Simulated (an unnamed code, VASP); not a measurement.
## One calculation of BaTiO3, two programs

```xyz
5
Lattice="3.9829 0.0000 0.0000 0.0000 3.9829 0.0000 0.0000 0.0000 3.9829" Properties=species:S:1:pos:R:3 pbc="T T T"
Ba    0.0000    0.0000    0.0000
Ti    1.9915    1.9915    1.9915
O     1.9915    1.9915    0.0000
O     0.0000    1.9915    1.9915
O     1.9915    0.0000    1.9915
```

Alike in both runs: functional r2SCAN; dispersion rVV10; k mesh 8 × 8 × 8; occupations gaussian, width 0.02 eV; no spin polarisation.

The unnamed code relaxed the structure, and its values are those at the end. VASP's run is a single point on that final structure, the one shown.

|  | VASP | unnamed code |
| --- | --- | --- |
| version | VASP 6.6.1 | unnamed code |
| potentials or method | VASP PAW PBE potentials, release 64 (Ba_sv, Ti_sv, O) | scalar-relativistic, plane waves, PAW |
| plane-wave cutoff (eV) | 660 | 500 |
| valence electrons in the cell | 40 | 40 |

|  | VASP | unnamed code | unnamed code less VASP |
| --- | --- | --- | --- |
| gap on the k mesh at the Fermi level (eV) | 2.17 | 2.19 | +0.029 |
| least direct gap on the mesh (eV) | 2.31 | 2.29 | -0.022 |
| pressure (GPa) | 2.1 | 0.0 | -2.07 |

VASP's potentials were made for PBE, not for r2SCAN.

Neither program's run includes spin-orbit coupling.

Cost of the runs:

|  | unnamed code | VASP |
| --- | --- | --- |
| wall time | 13 s | not given |
| run on | 4 threads | 1 core |
| processor | Intel Xeon Platinum 8259CL (Skylake/Cascade Lake) | Intel Xeon 8259CL |
| launch command | `dft run input.yaml --threads 4 --pin off --max-ram 11264MiB --backend cpu --events-out ev --progress --plain --runs-dir out` | `mpirun -np 1 vasp_std > vasp.out` |

Each run was timed once on a shared host, so it is rough. The unnamed code's time covers its whole relaxation, of 4 steps. The unnamed code was a development build. These times show the scale of the cost.
